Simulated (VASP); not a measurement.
Wanted: the native input for a VASP 6.6.1 run.

* Task: single point
* Functional: PBE
* Potentials or basis: VASP PAW PBE potentials, release 64 (Co)
* Cutoff: 520 eV
* k mesh: 15 × 15 × 8
* Occupations: fermi-dirac, width 0.1 eV
* Spin: collinear spin, ferromagnetic start
* Starting moments: [1.7, 1.7] μB
* Dipole correction: no
* Further INCAR settings: ALGO = Normal; EDIFF = 1e-07; NBANDS = 20

The structure of Co lies in POSCAR:

```
Co
1.0
    1.2465198872     -2.1590357772      0.0000000000
    1.2465198872      2.1590357772      0.0000000000
    0.0000000000      0.0000000000      4.0369294962
Co
2
Direct
    0.6666666670      0.3333333330      0.2500000000
    0.3333333330      0.6666666670      0.7500000000
```

The input as run:

INCAR

```
SYSTEM = Co
ALGO = Normal ; EDIFF = 1E-7
ENCUT = 520 ; GGA = PE
ISIF = 2 ; ISMEAR = -1
ISPIN = 2 ; LASPH = .TRUE.
LCHARG = .FALSE. ; LMAXMIX = 4
LORBIT = 11 ; LREAL = .FALSE.
LWAVE = .FALSE. ; MAGMOM = 1.7 1.7
NBANDS = 20 ; NELM = 150
PREC = Accurate ; SIGMA = 0.1
```

KPOINTS

```
k-points
0
G
  15 15 8
  0 0 0
```

Potentials or basis: VASP PAW PBE potentials, release 64 (Co).

Launch:

```sh
$ cat potpaw_PBE.64/Co/POTCAR > POTCAR
$ mpirun -np 1 vasp_std > vasp.out
```

Results of the run:

The pressure is -0.5 GPa. The net moment is 3.23 μB per cell and the site moments are Co +1.63 μB. The valence electrons inside the program's atomic spheres are Co 8.27.

Wall time 54 s on 1 thread of Intel(R) Xeon(R) 6975P-C (Granite Rapids) (shared host), peak memory 0.2 GiB.
